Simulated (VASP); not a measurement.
Runs of VASP 6.6.1 on RbSr3AlSi3. The structure is that of space group Pm-3m (No. 221), or close to it. The cells are those of the table. The cell was generated, and may not be a known phase.

```tsv
task	cell	k mesh	cutoff (eV)	gap on the mesh (eV)	pressure (GPa)	relaxed volume (Å³/atom)
single point	a = 6.278 Å, 8 atoms	6 × 6 × 6	520	none	0.1	-
relaxation of cell and atoms	relaxed from a = 7.544 Å, 8 atoms	2 × 2 × 2	600	none	-0.1	30.74
relaxation of cell and atoms	relaxed from a = 6.267 Å, 8 atoms	6 × 6 × 6	600	none	0.0	31.09
single point	a = 6.211 Å, 8 atoms	2 × 2 × 2	520	none	(a)	-
```

Alike in all rows: level PBE; potentials or basis VASP PAW PBE potentials, release 64 (Rb_sv, Sr_sv, Al, Si); no spin polarisation; smearing gaussian 0.1 eV.

Question: Fill in the values left out.

Answer: (a) 0.3.

Caveats: some runs use coarse meshes; the volume moved by over 15 % at a fixed basis, so the end points are rough (at least some runs).

A k mesh can miss the band edges, and the runs leave out spin-orbit coupling on Rb, Sr.

A gap of «none» marks levels without a gap at the run's occupations.

Wall time of the runs with 8 atoms in the input: PBE single point (2 runs), 36 s to 2.1 min each; PBE cell relaxation (2 runs), 6.8 to 9 min each. They ran on one MPI rank of Intel Xeon 6975P-C (Granite Rapids). The times give a sense of scale, and aren't a controlled comparison. The hosts were shared with other jobs, which can slow a run.
